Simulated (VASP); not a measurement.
# Rh (P6/mmm) in VASP: relaxation of cell and atoms with PBE

Aim: the relaxation of cell and atoms of Rh with PBE.

Everything below comes from runs of VASP 6.6.1. Logs are shortened: lines on timing, memory, paths and dates and some standing lists are left out, and cuts for length are marked.

## (1) The cell of the first run

The structure is hexagonal, space group P6/mmm (No. 191). The conventional cell has a = 4.266 Å, b = 4.266 Å, c = 2.485 Å, α = 90.00°, β = 90.00°, γ = 120.00°. Rh (site symmetry -6m2) has 5 Rh at 2.46 to 2.49 Å within 3.3 Å.

The cell was generated, and may not be a known phase.

## (2) Relaxation of cell and atoms, PBE

The input, INCAR:

```
SYSTEM = Rh
  ALGO = Fast
  EDIFF = 1E-6
  EDIFFG = -0.01
  ENCUT = 600
  GGA = PE
  IBRION = 2
  ISIF = 3
  ISMEAR = 0
  LASPH = .TRUE.
  LCHARG = .FALSE.
  LREAL = .FALSE.
  LWAVE = .FALSE.
  NELM = 80
  NSW = 100
  PREC = Accurate
  SIGMA = 0.1
```

The input, KPOINTS:

```
k-points
0
G
  18 18 22
  0 0 0
```

The input, POSCAR:

```
Rh
1.0
    4.2662804299      0.0000000000      0.0000000000
   -2.1331402150      3.6947072320      0.0000000000
    0.0000000000      0.0000000000      2.4850426171
Rh
2
Direct
    0.3333333333      0.6666666667      0.5000000000
    0.6666666667      0.3333333333      0.5000000000
```

Potentials or basis: VASP PAW PBE potentials, release 64 (Rh_pv).

Run with:

```bash
cat potpaw_PBE.64/Rh_pv/POTCAR > POTCAR
mpirun -np 1 vasp_std > vasp.out
```

OUTCAR:

```text
SYSTEM = Rh
   EDIFF = 1E-6
   EDIFFG = -0.01
   ENCUT = 600
   GGA = PE
   IBRION = 2
   ISIF = 3
   ISMEAR = 0
   LASPH = .TRUE.
   LREAL = .FALSE.
   NELM = 80
   NSW = 100
   PREC = Accurate

 ion  position               nearest neighbor table
   1  0.333  0.667  0.500-   2 2.46   2 2.46   2 2.46
   2  0.667  0.333  0.500-   1 2.46   1 2.46   1 2.46

  LATTYP: Found a hexagonal cell.
 ALAT       =     4.2662804299
 C/A-ratio  =     0.5824845924

  Lattice vectors:

 A1 = (   4.2662804299,   0.0000000000,   0.0000000000)
 A2 = (  -2.1331402150,   3.6947072320,   0.0000000000)
 A3 = (   0.0000000000,   0.0000000000,   2.4850426171)

Analysis of symmetry for initial positions (statically):
=====================================================================
 Subroutine PRICEL returns:
 Original cell was already a primitive cell.

 Routine SETGRP: Setting up the symmetry group for a
 hexagonal supercell.

 Subroutine GETGRP returns: Found 24 space group operations
 (whereof 24 operations were pure point group operations)
 out of a pool of 24 trial point group operations.

The static configuration has the point symmetry D_6h.

Analysis of symmetry for dynamics (positions and initial velocities):
=====================================================================
 Subroutine PRICEL returns:
 Original cell was already a primitive cell.

 Routine SETGRP: Setting up the symmetry group for a
 hexagonal supercell.

 Subroutine GETGRP returns: Found 24 space group operations
 (whereof 24 operations were pure point group operations)
 out of a pool of 24 trial point group operations.

The dynamic configuration has the point symmetry D_6h.

 Subroutine INISYM returns: Found 24 space group operations
 (whereof 24 operations are pure point group operations),
 and found     1 'primitive' translations

----------------------------------------------------------------------------------------

                                     Primitive cell

  volume of cell :      39.1709

  direct lattice vectors                    reciprocal lattice vectors
     4.266280430  0.000000000  0.000000000     0.234396219  0.135328720  0.000000000
    -2.133140215  3.694707232  0.000000000     0.000000000  0.270657440  0.000000000
     0.000000000  0.000000000  2.485042617     0.000000000  0.000000000  0.402407586

  length of vectors
     4.266280430  4.266280430  2.485042617     0.270657440  0.270657440  0.402407586

[... 90 lines left out ...]
   PSTRESS=    0.0 pullay stress
   NELECT =      30.0000    total number of electrons
   NUPDOWN=      -1.0000    fix difference up-down
   EMIN   =  10.00;   EMAX   =-10.00  energy-range for DOS
   EFERMI =   0.00;   METHOD = LEGACY
   ISMEAR =     0;   SIGMA  =   0.10  broadening in eV -4-tet -1-fermi 0-gaus
   EFERMI_NEDOS =   21; number of points for ismear=-14 and -15
   IALGO  =     68    algorithm
   IMIX   =      4    mixing-type and parameters
     AMIX     =   0.40;   BMIX     =  1.00
     AMIX_MAG =   1.60;   BMIX_MAG =  1.00
  volume/ion in A,a.u.               =      19.59       132.17
  Fermi-wavevector in a.u.,A,eV,Ry     =   1.497824  2.830477 30.524360  2.243477
  Thomas-Fermi vector in A             =   2.609662
   LORBIT       =      0    0 simple, 1 ext, 2 COOP (PROOUT), +10 PAW based schemes
   GGA     = PE    functional components
   LHFCALC =     F    Hartree Fock is set to
   AEXX    =    0.0000 exact exchange contribution
   IVDW    =     0    specifies the selected vdW correction
   LEPSILON=     F    determine dielectric tensor
   LRPA    =     F    only Hartree local field effects (RPA)
 conjugate gradient relaxation of ions
 non-spin polarized calculation
 RMM-DIIS sequential band-by-band and
 Gauss-broadening in eV      SIGMA  =   0.10
  energy-cutoff  :      600.00
  volume of cell :       39.17
 maximum number of plane-waves:      1342
 NGX is ok and might be reduce to    36

--------------------------------------- Ionic step        1  -------------------------------------------

 number of electron      29.9999992 magnetization

 Free energy of the ion-electron system (eV)
  ---------------------------------------------------
  ext. energy  EPLUGINS =         0.00000000
  ---------------------------------------------------
  free energy    TOTEN  =       -12.56986020 eV

  energy without entropy =      -12.54905434  energy(sigma->0) =      -12.55945727

------------------------ aborting loop because EDIFF is reached ----------------------------------------

  FORCE on cell =-STRESS in cart. coord.  units (eV):
  Direction    XX          YY          ZZ          XY          YZ          ZX
  --------------------------------------------------------------------------------------
  -------------------------------------------------------------------------------------
  Total       -0.0345049     -0.0345049      0.0487131      0.0000000      0.0000000      0.0000000
  in kB       -1.4113283     -1.4113283      1.9924763      0.0000000      0.0000000      0.0000000
  external PRESSURE =      -0.2767268 kB  Pullay stress =       0.0000000 kB
[... 131 lines left out ...]
--------------------------------------- Ionic step        5  -------------------------------------------

 number of electron      29.9999992 magnetization

 Free energy of the ion-electron system (eV)
  ---------------------------------------------------
  ext. energy  EPLUGINS =         0.00000000
  ---------------------------------------------------
  free energy    TOTEN  =       -12.56991182 eV

  energy without entropy =      -12.54903435  energy(sigma->0) =      -12.55947308

 E-fermi :   6.9213     XC(G=0): -11.4597

 val. band max:        6.9206709776   @ k =   0.4444   0.0556   0.0909
 cond. band min:       6.9214044524   @ k =   0.3333   0.2778   0.0000
 fundamental gap:      0.0007334748
 Fermi energy:         6.9213047098

 k-point     1 :       0.0000    0.0000    0.0000
  band No.  band energies     occupation
      1     -39.8641      2.00000
      2     -39.8641      2.00000
      3     -39.2576      2.00000
      4     -39.2576      2.00000
      5     -39.2050      2.00000
      6     -39.0848      2.00000
[... 505 lines left out ...]
      6     -39.1250      2.00000
[... 11 lines left out ...]
     18       8.2861      0.00000
     19       9.5129      0.00000

 [... further k-points ...]

------------------------ aborting loop because EDIFF is reached ----------------------------------------

  FORCE on cell =-STRESS in cart. coord.  units (eV):
  Direction    XX          YY          ZZ          XY          YZ          ZX
  --------------------------------------------------------------------------------------
  -------------------------------------------------------------------------------------
  Total        0.0118079      0.0118079     -0.0090052     -0.0000000     -0.0000000      0.0000000
  in kB        0.4834335      0.4834335     -0.3686836     -0.0000000     -0.0000000      0.0000000
  external PRESSURE =       0.1993944 kB  Pullay stress =       0.0000000 kB
[... 17 lines left out ...]
  FREE ENERGIE OF THE ION-ELECTRON SYSTEM (eV)
  ---------------------------------------------------
  free  energy   TOTEN  =       -12.5699118182 eV

  energy  without entropy=      -12.5490343487  energy(sigma->0) =      -12.55947308

 reached required accuracy - stopping structural energy minimisation
```

Wall time 12 min (1 thread of Intel Xeon Platinum 8259CL at 2.50GHz (Skylake/Cascade Lake), shared host); peak memory 0.43 GiB.

What came out:

- Free energy: -12.5699 eV
- Relaxed volume: 19.57 Å³/atom
- Relaxed cell: a = 4.262 Å, b = 4.262 Å, c = 2.487 Å, α = 90.00°, β = 90.00°, γ = 120.00°
- Space group after relaxing (to 0.1 Å): P6/mmm (No. 191)
- Energy gained by relaxing: 0.0 meV/atom
- Ionic steps: 5
- Pressure after relaxing: 0.0 GPa
- Band gap on the k mesh: zero (bands 15 and 16 overlap by 1.97 eV)

Stress tensor (GPa, compression positive):
```
 0.05  0.00  0.00
 0.00  0.05  0.00
 0.00  0.00 -0.04
```

Final structure:
```yaml
crystal:
  lattice:
    - [4.26246, 0.00000, 0.00000]
    - [-2.13123, 3.69140, 0.00000]
    - [0.00000, 0.00000, 2.48712]
  atoms:
    - { symbol: Rh, position: [0.33333, 0.66667, 0.50000] }
    - { symbol: Rh, position: [0.66667, 0.33333, 0.50000] }
```

Levels at points of the mesh, in eV from the Fermi level:
| k point | band 11 | band 12 | band 13 | band 14 | band 15 | band 16 | band 17 | band 18 | band 19 |
| --- | --- | --- | --- | --- | --- | --- | --- | --- | --- |
| (0.00, 0.00, 0.00) | -2.87 | -2.67 | -2.67 | -0.90 | -0.90 | 0.57 | 0.57 | 6.71 | 6.71 |
| (0.50, 0.00, 0.00) | -3.68 | -1.57 | -1.06 | -0.64 | -0.18 | 0.20 | 0.77 | 1.25 | 3.00 |
| (0.00, 0.00, 0.50) | -2.16 | -2.13 | -2.13 | -1.62 | -1.62 | 0.92 | 2.37 | 6.39 | 11.66 |
| (0.50, 0.00, 0.50) | -3.07 | -2.48 | -1.61 | 0.30 | 0.62 | 1.36 | 4.62 | 6.43 | 7.33 |
